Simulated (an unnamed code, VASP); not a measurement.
# SiGe2: VASP beside the unnamed code

```xyz
6
Lattice="4.9967 0.0000 0.0000 -2.4983 4.3272 0.0000 0.0000 0.0000 4.9804" Properties=species:S:1:pos:R:3 pbc="T T T"
Si    0.0000    2.8848    2.4902
Si    2.4983    1.4424    2.4902
Ge   -1.6507    2.8591    0.0000
Ge    3.3015    0.0000    0.0000
Ge    0.8476    1.4681    0.0000
Ge    0.0000    0.0000    2.4902
```

Alike in both runs: functional PBE; k mesh 12 × 12 × 8; occupations gaussian, width 0.1 eV; no spin polarisation.

The unnamed code relaxed the structure, and its values are those at the end. VASP's run is a single point on that final structure, the one shown.

```csv
,VASP,unnamed code
version,VASP 6.6.1,unnamed code
potentials or method,"VASP PAW PBE potentials, release 64 (Si, Ge_d)","scalar-relativistic, plane waves, PAW"
plane-wave cutoff (eV),520,420
valence electrons in the cell,64,64
```

|  | VASP | unnamed code | unnamed code less VASP |
| --- | --- | --- | --- |
| gap on the k mesh at the Fermi level (eV) | none | none | - |
| pressure (GPa) | 0.0 | 0.0 | -0.03 |

A gap of «none» marks a metal or a gap that the smearing closes. The functional is the same, so the differences come from potentials, cutoffs and numerics.

How long it took:

- unnamed code: 7.1 min of wall time on 1 thread of an Arm Neoverse V1, started by `dft run input.yaml --threads 1 --pin off --max-ram 2560MiB --backend cpu --events-out ev --progress --plain --runs-dir out`.

Each time is that of a single run on a shared host, so it is rough. The unnamed code's time covers its whole relaxation, of 10 steps. The unnamed code was a development build.
